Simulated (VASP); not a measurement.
# HgS (P3_221) in VASP: notebook

The runs below take HgS through relaxation of the atoms, with PBEsol.

Everything below comes from runs of VASP 6.6.1. Logs are shortened: lines on timing, memory, paths and dates and some standing lists are left out, and cuts for length are marked.

### 1 The cell of the first run

Symmetry: P3_221, No. 154, trigonal system. Conventional cell: a = 4.097 Å, b = 4.097 Å, c = 9.313 Å, α = 90.00°, β = 90.00°, γ = 120.00°. Hg (site symmetry 2) has 4 S at 2.36 to 3.02 Å within 3.1 Å. Within 3.1 Å of S (site symmetry 2) lie 4 Hg at 2.36 to 3.02 Å.

### 2 Relaxation of the atoms, PBEsol (volume scaled by 0.970)

File INCAR:

```
  ALGO = Normal
  EDIFF = 1E-7
  EDIFFG = -0.002
  ENCUT = 450
  GGA = PS
  GGA_COMPAT = False
  IBRION = 2
  ISIF = 2
  ISMEAR = 0
  LASPH = True
  LCHARG = False
  LREAL = False
  LWAVE = False
  NELM = 120
  NELMIN = 4
  NSW = 100
  PREC = Accurate
  SIGMA = 0.01
```

File KPOINTS:

```
k-points
0
Gamma
  6 6 2
```

File POSCAR:

```
HgS
1.0
    4.0969855657      0.0000000000      0.0000000000
   -2.0484927829      3.5480935789      0.0000000000
    0.0000000000      0.0000000000      9.3128308499
Hg S
3 3
Direct
    0.7101156876      0.0000000000      0.6666666667
    0.0000000000      0.7101156876      0.3333333333
    0.2898843124      0.2898843124      0.0000000000
    0.4998138734      0.0000000000      0.1666666667
    0.0000000000      0.4998138734      0.8333333333
    0.5001861266      0.5001861266      0.5000000000
```

Potentials or basis: VASP PAW PBE potentials, release 64 (Hg, S).

Launch:

```bash
> cat potpaw_PBE.64/Hg/POTCAR potpaw_PBE.64/S/POTCAR > POTCAR
> mpirun -np 1 vasp_std > vasp.out
```

OUTCAR:

```text
EDIFF = 1E-7
   EDIFFG = -0.002
   ENCUT = 450
   GGA = PS
   IBRION = 2
   ISIF = 2
   ISMEAR = 0
   LASPH = True
   LREAL = False
   NELM = 120
   NELMIN = 4
   NSW = 100
   PREC = Accurate

 ion  position               nearest neighbor table
   1  0.710  0.000  0.667-   5 2.36   6 2.36   5 3.02   6 3.02   5 3.23   6 3.23   3 3.72   2 3.72

   2  0.000  0.710  0.333-   4 2.36   6 2.36   4 3.02   6 3.02   4 3.23   6 3.23   3 3.72   1 3.72

   3  0.290  0.290  0.000-   5 2.36   4 2.36   5 3.02   4 3.02   4 3.23   5 3.23   1 3.72   2 3.72

   4  0.500  0.000  0.167-   2 2.36   3 2.36   2 3.02   3 3.02   2 3.23   3 3.23
   5  0.000  0.500  0.833-   1 2.36   3 2.36   1 3.02   3 3.02   1 3.23   3 3.23
   6  0.500  0.500  0.500-   2 2.36   1 2.36   2 3.02   1 3.02   1 3.23   2 3.23

  LATTYP: Found a hexagonal cell.
 ALAT       =     4.0969855657
 C/A-ratio  =     2.2730934001

  Lattice vectors:

 A1 = (   4.0969855657,   0.0000000000,   0.0000000000)
 A2 = (  -2.0484927829,   3.5480935789,   0.0000000000)
 A3 = (   0.0000000000,   0.0000000000,   9.3128308499)

Analysis of symmetry for initial positions (statically):
=====================================================================
 Subroutine PRICEL returns:
 Original cell was already a primitive cell.

 Routine SETGRP: Setting up the symmetry group for a
 hexagonal supercell.

 Subroutine GETGRP returns: Found  6 space group operations
 (whereof  2 operations were pure point group operations)
 out of a pool of 24 trial point group operations.

The static configuration has the point symmetry C_2 .
 The point group associated with its full space group is D_3 .

Analysis of symmetry for dynamics (positions and initial velocities):
=====================================================================
 Subroutine PRICEL returns:
 Original cell was already a primitive cell.

 Routine SETGRP: Setting up the symmetry group for a
 hexagonal supercell.

 Subroutine GETGRP returns: Found  6 space group operations
 (whereof  2 operations were pure point group operations)
 out of a pool of 24 trial point group operations.

The dynamic configuration has the point symmetry C_2 .
 The point group associated with its full space group is D_3 .

 Subroutine INISYM returns: Found  6 space group operations
 (whereof  2 operations are pure point group operations),
 and found     1 'primitive' translations

----------------------------------------------------------------------------------------

                                     Primitive cell

  volume of cell :     135.3759

  direct lattice vectors                    reciprocal lattice vectors
     4.096985566  0.000000000  0.000000000     0.244081895  0.140920748  0.000000000
    -2.048492783  3.548093579  0.000000000     0.000000000  0.281841495  0.000000000
     0.000000000  0.000000000  9.312830850     0.000000000  0.000000000  0.107378735

  length of vectors
     4.096985566  4.096985566  9.312830850     0.281841495  0.281841495  0.107378735

  position of ions in fractional coordinates (direct lattice)
     0.710115688  0.000000000  0.666666667
     0.000000000  0.710115688  0.333333333
     0.289884312  0.289884312  0.000000000
     0.499813873  0.000000000  0.166666667
     0.000000000  0.499813873  0.833333333
     0.500186127  0.500186127  0.500000000

  ion indices of the primitive-cell ions
   primitive index   ion index
                 1           1
                 2           2
                 3           3
                 4           4
                 5           5
                 6           6

----------------------------------------------------------------------------------------

 KPOINTS: k-points

Automatic generation of k-mesh.
 Grid dimensions read from file:
 generate k-points for:    6    6    2

 Generating k-lattice:

  Cartesian coordinates                     Fractional coordinates (reciprocal lattice)
     0.040680316  0.023486791  0.000000000     0.166666667  0.000000000  0.000000000
     0.000000000  0.046973583  0.000000000     0.000000000  0.166666667  0.000000000
     0.000000000  0.000000000  0.053689368     0.000000000  0.000000000  0.500000000

  Length of vectors
     0.046973583  0.046973583  0.053689368

  Shift w.r.t. Gamma in fractional coordinates (k-lattice)
     0.000000000  0.000000000  0.000000000

 Subroutine IBZKPT returns following result:
 ===========================================

 Found     14 irreducible k-points:

 Following reciprocal coordinates:
            Coordinates               Weight
  0.000000  0.000000  0.000000      1.000000
  0.166667  0.000000  0.000000      6.000000
  0.333333 -0.000000  0.000000      6.000000
  0.500000  0.000000  0.000000      3.000000
  0.166667  0.166667  0.000000      6.000000
  0.333333  0.166667  0.000000     12.000000
  0.333333  0.333333  0.000000      2.000000
  0.000000  0.000000  0.500000      1.000000
  0.166667  0.000000  0.500000      6.000000
  0.333333 -0.000000  0.500000      6.000000
  0.500000  0.000000  0.500000      3.000000
  0.166667  0.166667  0.500000      6.000000
  0.333333  0.166667  0.500000     12.000000
  0.333333  0.333333  0.500000      2.000000
   k-points           NKPTS =     14   k-points in BZ     NKDIM =     14   number of bands    NBANDS=     32
   number of dos      NEDOS =    301   number of ions     NIONS =      6
   total plane-waves  NPLWV =  50176
   dimension x,y,z NGX =    28 NGY =   28 NGZ =   64
   dimension x,y,z NGXF=    56 NGYF=   56 NGZF=  128
   ions per type =               3   3
   NGX,Y,Z   is equivalent  to a cutoff of  11.36, 11.36, 11.42 a.u.
   NGXF,Y,Z  is equivalent  to a cutoff of  22.72, 22.72, 22.85 a.u.
 SYSTEM =  unknown system
   PREC   = accura    normal or accurate (medium, high low for compatibility)
   ISTART =      0    job   : 0-new  1-cont  2-samecut
   ICHARG =      2    charge: 1-file 2-atom 10-const
   ISPIN  =      1    spin polarized calculation?
   LNONCOLLINEAR =      F non collinear calculations
   LSORBIT =      F    spin-orbit coupling
   LASPH  =      T    aspherical Exc in radial PAW
   ENCUT  =  450.0 eV  33.07 Ry    5.75 a.u.   7.09  7.09 16.11*2*pi/ulx,y,z
   NELM   =    120;   NELMIN=  4; NELMDL= -5     # of ELM steps
   EDIFF  = 0.1E-06   stopping-criterion for ELM
   LREAL  =      F    real-space projection
   EDIFFG = -.2E-02   stopping-criterion for IOM
   NSW    =    100    number of steps for IOM
   IBRION =      2    ionic relax: 0-MD 1-quasi-New 2-CG
   NFREE  =      1    steps in history (QN), initial steepest desc. (CG)
   ISIF   =      2    stress and relaxation
   ISYM   =      2    0-nonsym 1-usesym 2-fastsym
   POTIM  = 0.5000    time-step for ionic-motion
   TEBEG  =    0.0;   TEEND  =   0.0 temperature during run
   PSTRESS=    0.0 pullay stress
   NELECT =      54.0000    total number of electrons
   NUPDOWN=      -1.0000    fix difference up-down
   EMIN   =  10.00;   EMAX   =-10.00  energy-range for DOS
   EFERMI =   0.00;   METHOD = LEGACY
   ISMEAR =     0;   SIGMA  =   0.01  broadening in eV -4-tet -1-fermi 0-gaus
   EFERMI_NEDOS =   21; number of points for ismear=-14 and -15
   IALGO  =     38    algorithm
   IMIX   =      4    mixing-type and parameters
     AMIX     =   0.40;   BMIX     =  1.00
     AMIX_MAG =   1.60;   BMIX_MAG =  1.00
  volume/ion in A,a.u.               =      22.56       152.26
  Fermi-wavevector in a.u.,A,eV,Ry     =   1.205107  2.277322 19.759515  1.452283
  Thomas-Fermi vector in A             =   2.340813
   LORBIT       =      0    0 simple, 1 ext, 2 COOP (PROOUT), +10 PAW based schemes
   GGA     = PS    functional components
   LHFCALC =     F    Hartree Fock is set to
   AEXX    =    0.0000 exact exchange contribution
   IVDW    =     0    specifies the selected vdW correction
   LEPSILON=     F    determine dielectric tensor
   LRPA    =     F    only Hartree local field effects (RPA)
 conjugate gradient relaxation of ions
 non-spin polarized calculation
 Gauss-broadening in eV      SIGMA  =   0.01
  energy-cutoff  :      450.00
  volume of cell :      135.38
 maximum number of plane-waves:      2970
   NGX = 15   NGY = 15   NGZ = 33

--------------------------------------- Ionic step        1  -------------------------------------------

 number of electron      53.9999999 magnetization

 Free energy of the ion-electron system (eV)
  ---------------------------------------------------
  ext. energy  EPLUGINS =         0.00000000
  ---------------------------------------------------
  free energy    TOTEN  =       -15.71593775 eV

  energy without entropy =      -15.71593775  energy(sigma->0) =      -15.71593775

------------------------ aborting loop because EDIFF is reached ----------------------------------------

  FORCE on cell =-STRESS in cart. coord.  units (eV):
  Direction    XX          YY          ZZ          XY          YZ          ZX
  --------------------------------------------------------------------------------------
  -------------------------------------------------------------------------------------
  Total        2.2165759      2.2165759      2.8698043     -0.0000000      0.0000000      0.0000000
  in kB       26.2332424     26.2332424     33.9642205     -0.0000000      0.0000000      0.0000000
  external PRESSURE =      28.8102351 kB  Pullay stress =       0.0000000 kB
[... 101 lines left out ...]
  FREE ENERGIE OF THE ION-ELECTRON SYSTEM (eV)
  ---------------------------------------------------
  free  energy   TOTEN  =       -15.7403419709 eV

  energy  without entropy=      -15.7403419709  energy(sigma->0) =      -15.74034197

[... ionic steps 4 to 8 ...]

--------------------------------------- Ionic step        9  -------------------------------------------

 number of electron      54.0000004 magnetization

------------------------ aborting loop because EDIFF is reached ----------------------------------------

  FORCE on cell =-STRESS in cart. coord.  units (eV):
  Direction    XX          YY          ZZ          XY          YZ          ZX
  --------------------------------------------------------------------------------------
  -------------------------------------------------------------------------------------
  Total        0.7572339      0.7572339      0.9948843     -0.0000000      0.0000000      0.0000000
  in kB        8.9618859      8.9618859     11.7744855     -0.0000000      0.0000000      0.0000000
  external PRESSURE =       9.8994191 kB  Pullay stress =       0.0000000 kB
[... 65 lines left out ...]
  energy  without entropy=      -15.7486424365  energy(sigma->0) =      -15.74864244

--------------------------------------- Ionic step       11  -------------------------------------------

 number of electron      54.0000003 magnetization

 Free energy of the ion-electron system (eV)
  ---------------------------------------------------
  ext. energy  EPLUGINS =         0.00000000
  ---------------------------------------------------
  free energy    TOTEN  =       -15.74864401 eV

  energy without entropy =      -15.74864401  energy(sigma->0) =      -15.74864401

 E-fermi :   2.7091     XC(G=0): -10.2283

 val. band max:        2.6191798810   @ k =   0.0000   0.0000   0.5000
 cond. band min:       3.7069184405   @ k =   0.0000   0.0000   0.0000
 fundamental gap:      1.0877385595
 Fermi energy:         2.7090572137

 k-point     1 :       0.0000    0.0000    0.0000
  band No.  band energies     occupation
      1     -10.8118      2.00000
      2      -9.8200      2.00000
      3      -9.8200      2.00000
      4      -4.6566      2.00000
      5      -4.6566      2.00000
      6      -4.2578      2.00000
[... 512 lines left out ...]
  FREE ENERGIE OF THE ION-ELECTRON SYSTEM (eV)
  ---------------------------------------------------
  free  energy   TOTEN  =       -15.7486440127 eV

  energy  without entropy=      -15.7486440127  energy(sigma->0) =      -15.74864401

 reached required accuracy - stopping structural energy minimisation
```

It took 4.5 min on 1 thread of Intel Xeon Platinum 8259CL at 2.50GHz (Skylake/Cascade Lake), shared host; peak memory 0.23 GiB.

What came out:

| Property | Result |
| --- | --- |
| Free energy | -15.7486 eV |
| Energy gained by relaxing | 5.5 meV/atom |
| Ionic steps | 11 |
| Pressure after relaxing | 1.0 GPa |
| Band gap on the k mesh | 1.09 eV, indirect (least direct gap 1.10 eV) |

Stress tensor (GPa, compression positive):
```
0.88 0.00 0.00
0.00 0.88 0.00
0.00 0.00 1.15
```

The path:
| step | energy change (eV) | largest force (eV/Å) | pressure (GPa) |
| --- | --- | --- | --- |
| 1 | 0.0000 | 0.3461 | 2.88 |
| 2 | -0.0143 | 0.2161 | 2.35 |
| 3 | -0.0244 | 0.0880 | 1.39 |
| 4 | -0.0244 | 0.0869 | 1.42 |
| 5 | -0.0259 | 0.0786 | 1.38 |
| 6 | -0.0293 | 0.0544 | 1.26 |
| 7 | -0.0326 | 0.0072 | 1.04 |
| 8 | -0.0327 | 0.0054 | 1.00 |
| 9 | -0.0327 | 0.0057 | 0.99 |
| 10 | -0.0327 | 0.0023 | 0.96 |
| 11 | -0.0327 | 0.0012 | 0.97 |

Final structure:
```cif
data_structure
_symmetry_space_group_name_H-M 'P 1'
_symmetry_Int_Tables_number 1
_cell_length_a 4.0970
_cell_length_b 4.0970
_cell_length_c 9.3128
_cell_angle_alpha 90.000
_cell_angle_beta 90.000
_cell_angle_gamma 120.000
_cell_volume 135.38
loop_
_atom_site_label
_atom_site_type_symbol
_atom_site_fract_x
_atom_site_fract_y
_atom_site_fract_z
_atom_site_occupancy
Hg1 Hg 0.69269 0.00000 0.66667 1
Hg2 Hg 0.00000 0.69269 0.33333 1
Hg3 Hg 0.30731 0.30731 0.00000 1
S1 S 0.51411 0.00000 0.16667 1
S2 S 0.00000 0.51411 0.83333 1
S3 S 0.48589 0.48589 0.50000 1
```

Levels at points of the mesh, in eV from the valence-band top:
```
           k point  band 25  band 26  band 27  band 28  band 29  band 30
(0.00, 0.00, 0.00)    -0.36    -0.01    -0.01     1.09     3.11     3.11
(0.50, 0.00, 0.00)    -1.21    -0.81    -0.69     1.48     2.72     2.92
(0.00, 0.00, 0.50)    -0.04     0.00     0.00     2.06     2.06     2.83
(0.50, 0.00, 0.50)    -1.85    -0.78    -0.69     1.76     2.36     3.08
```

Caveat: the PAW data sets were made with another functional, which shifts forces and pressure a little; spin-orbit coupling is left out, which moves the levels of the heavy elements. A k mesh can miss the band edges.

### 3 Relaxation of the atoms, PBEsol

File INCAR:

```
SYSTEM = HgS
ALGO     = Normal         ! electronic algorithm
EDIFF    = 1E-7           ! SCF threshold, eV
EDIFFG   = -0.002         ! ionic threshold
ENCUT    = 450            ! plane-wave cutoff, eV
GGA      = PS             ! functional
GGA_COMPAT= .FALSE.      
IBRION   = 2              ! ionic algorithm
ISIF     = 2              ! what is computed and relaxed
ISMEAR   = 0              ! smearing method
LASPH    = .TRUE.         ! aspherical terms in the spheres
LCHARG   = .FALSE.        ! write CHGCAR
LREAL    = .FALSE.        ! projectors in reciprocal space
LWAVE    = .FALSE.        ! write WAVECAR
NELM     = 120            ! most SCF steps
NELMIN   = 4            
NSW      = 100            ! ionic steps
PREC     = Accurate       ! precision mode
SIGMA    = 0.01           ! smearing width, eV
```

File KPOINTS:

```
k-points
0
G
  6 6 2
  0 0 0
```

POSCAR is that of step 2.

Potentials or basis: VASP PAW PBE potentials, release 64 (Hg, S).

Launch:

```bash
> cat potpaw_PBE.64/Hg/POTCAR potpaw_PBE.64/S/POTCAR > POTCAR
> mpirun -np 1 vasp_std > vasp.out
```

OUTCAR:

```text
SYSTEM = HgS
   EDIFF = 1E-7
   EDIFFG = -0.002
   ENCUT = 450
   GGA = PS
   IBRION = 2
   ISIF = 2
   ISMEAR = 0
   LASPH = .TRUE.
   LREAL = .FALSE.
   NELM = 120
   NELMIN = 4
   NSW = 100
   PREC = Accurate

 ion  position               nearest neighbor table
   1  0.710  0.000  0.667-   5 2.36   6 2.36   5 3.02   6 3.02   5 3.23   6 3.23   3 3.72   2 3.72

   2  0.000  0.710  0.333-   4 2.36   6 2.36   4 3.02   6 3.02   4 3.23   6 3.23   3 3.72   1 3.72

   3  0.290  0.290  0.000-   5 2.36   4 2.36   5 3.02   4 3.02   4 3.23   5 3.23   1 3.72   2 3.72

   4  0.500  0.000  0.167-   2 2.36   3 2.36   2 3.02   3 3.02   2 3.23   3 3.23
   5  0.000  0.500  0.833-   1 2.36   3 2.36   1 3.02   3 3.02   1 3.23   3 3.23
   6  0.500  0.500  0.500-   2 2.36   1 2.36   2 3.02   1 3.02   1 3.23   2 3.23

  LATTYP: Found a hexagonal cell.
 ALAT       =     4.0969855657
[... 297 lines left out ...]

  energy  without entropy=      -15.7403419709  energy(sigma->0) =      -15.74034197

[... ionic steps 4 to 8 ...]

--------------------------------------- Ionic step        9  -------------------------------------------

 number of electron      54.0000004 magnetization

------------------------ aborting loop because EDIFF is reached ----------------------------------------
[... 75 lines left out ...]
--------------------------------------- Ionic step       11  -------------------------------------------

 number of electron      54.0000003 magnetization

 Free energy of the ion-electron system (eV)
  ---------------------------------------------------
  ext. energy  EPLUGINS =         0.00000000
  ---------------------------------------------------
  free energy    TOTEN  =       -15.74864401 eV

  energy without entropy =      -15.74864401  energy(sigma->0) =      -15.74864401

 E-fermi :   2.7091     XC(G=0): -10.2283

 val. band max:        2.6191798810   @ k =   0.0000   0.0000   0.5000
 cond. band min:       3.7069184405   @ k =   0.0000   0.0000   0.0000
 fundamental gap:      1.0877385595
 Fermi energy:         2.7090572137

 k-point     1 :       0.0000    0.0000    0.0000
  band No.  band energies     occupation
      1     -10.8118      2.00000
      2      -9.8200      2.00000
      3      -9.8200      2.00000
      4      -4.6566      2.00000
      5      -4.6566      2.00000
      6      -4.2578      2.00000
[... 512 lines left out ...]
  FREE ENERGIE OF THE ION-ELECTRON SYSTEM (eV)
  ---------------------------------------------------
  free  energy   TOTEN  =       -15.7486440127 eV

  energy  without entropy=      -15.7486440127  energy(sigma->0) =      -15.74864401

 reached required accuracy - stopping structural energy minimisation
```

CONTCAR:

```text
HgS
   1.00000000000000
     4.0969855656999998    0.0000000000000000    0.0000000000000000
    -2.0484927828999999    3.5480935789000001    0.0000000000000000
     0.0000000000000000    0.0000000000000000    9.3128308498999992
  Hg              S
     3     3
Direct
     0.6926914674446133    0.0000000000000000    0.6666666667000030
     0.0000000000000000    0.6926914674446133    0.3333333332999970
     0.3073085325553865    0.3073085325553865    0.0000000000000000
     0.5141097934383873    0.0000000000000000    0.1666666667000030
     0.0000000000000000    0.5141097934383873    0.8333333332999970
     0.4858902065616127    0.4858902065616127    0.5000000000000000

  0.00000000E+00  0.00000000E+00  0.00000000E+00
  0.00000000E+00  0.00000000E+00  0.00000000E+00
  0.00000000E+00  0.00000000E+00  0.00000000E+00
  0.00000000E+00  0.00000000E+00  0.00000000E+00
  0.00000000E+00  0.00000000E+00  0.00000000E+00
  0.00000000E+00  0.00000000E+00  0.00000000E+00
```

It took 5 min on 1 thread of Intel Xeon Platinum 8259CL at 2.50GHz (Skylake/Cascade Lake), shared host; peak memory 0.23 GiB.

Results:

- Free energy: -15.7486 eV
- Energy gained by relaxing: 5.5 meV/atom
- Ionic steps: 11
- Pressure after relaxing: 1.0 GPa
- Band gap on the k mesh: 1.09 eV, indirect (least direct gap 1.10 eV)

The path:
| step | energy change (eV) | largest force (eV/Å) | pressure (GPa) |
| --- | --- | --- | --- |
| 1 | 0.0000 | 0.3461 | 2.88 |
| 2 | -0.0143 | 0.2161 | 2.35 |
| 3 | -0.0244 | 0.0880 | 1.39 |
| 4 | -0.0244 | 0.0869 | 1.42 |
| 5 | -0.0259 | 0.0786 | 1.38 |
| 6 | -0.0293 | 0.0544 | 1.26 |
| 7 | -0.0326 | 0.0072 | 1.04 |
| 8 | -0.0327 | 0.0054 | 1.00 |
| 9 | -0.0327 | 0.0057 | 0.99 |
| 10 | -0.0327 | 0.0023 | 0.96 |
| 11 | -0.0327 | 0.0012 | 0.97 |

Final structure:
```xyz
6
Lattice="4.0970 0.0000 0.0000 -2.0485 3.5481 0.0000 0.0000 0.0000 9.3128" Properties=species:S:1:pos:R:3 pbc="T T T"
Hg    2.8379    0.0000    6.2086
Hg   -1.4190    2.4577    3.1043
Hg    0.6295    1.0904    0.0000
S     2.1063    0.0000    1.5521
S    -1.0532    1.8241    7.7607
S     0.9953    1.7240    4.6564
```

Caveat: the PAW data sets were made with another functional, which shifts forces and pressure a little; spin-orbit coupling is left out, which moves the levels of the heavy elements.
